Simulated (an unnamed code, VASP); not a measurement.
## Two plane-wave programs on BaTiO3

```
Ba Ti O
1.0
     2.82767    1.63255    2.31773
    -2.82767    1.63255    2.31773
     0.00000   -3.26511    2.31773
Ba Ti O
1 1 3
Direct
  0.00000 0.00000 0.00000
  0.51400 0.51400 0.51400
  0.49160 0.49160 0.98150
  0.49160 0.98150 0.49160
  0.98150 0.49160 0.49160
```

Alike in both runs: task single point; functional r2SCAN; k mesh 6 × 6 × 6; no spin polarisation.

|  | VASP | unnamed code |
| --- | --- | --- |
| version | VASP 6.6.1 | unnamed code |
| potentials or method | VASP PAW PBE potentials, release 64 (Ba_sv, Ti_sv, O) | scalar-relativistic, plane waves, PAW |
| plane-wave cutoff (eV) | 520 | 500 |
| occupations | gaussian, width 0.01 eV | fixed |
| valence electrons in the cell | 40 | 40 |

VASP gave:

```
gap on the k mesh at the Fermi level (eV)                     : 2.75
least direct gap on the mesh (eV)                             : 3.14
pressure (GPa)                                                : 3.9
traceless stress, the component that is largest in VASP (GPa) : -0.18
rms of the force components (eV/Å)                            : 0.095
```

Question: Estimate the unnamed code's values.

Answer: gap on the k mesh at the Fermi level (eV): 2.77; least direct gap on the mesh (eV): 3.13; pressure (GPa): 1.9; traceless stress, the component that is largest in VASP (GPa): -0.11; rms of the force components (eV/Å): 0.053.

VASP's potentials were made for PBE, not for r2SCAN. Atom by atom the forces differ by 0.060 eV/Å (rms over components).

Spin-orbit coupling is off throughout.

Cost of the runs:

- unnamed code: 16 s of wall time on 1 thread of an Intel Xeon Platinum 8259CL (Skylake/Cascade Lake), started by `dft run input.yaml --threads 1 --pin off --max-ram 2560MiB --backend cpu --events-out ev --progress --plain --runs-dir out`.

Each time is that of a single run on a host shared with other jobs, which can slow it. A run may also have computed things that aren't shown. The unnamed code was a development build. These times show the scale of the cost.
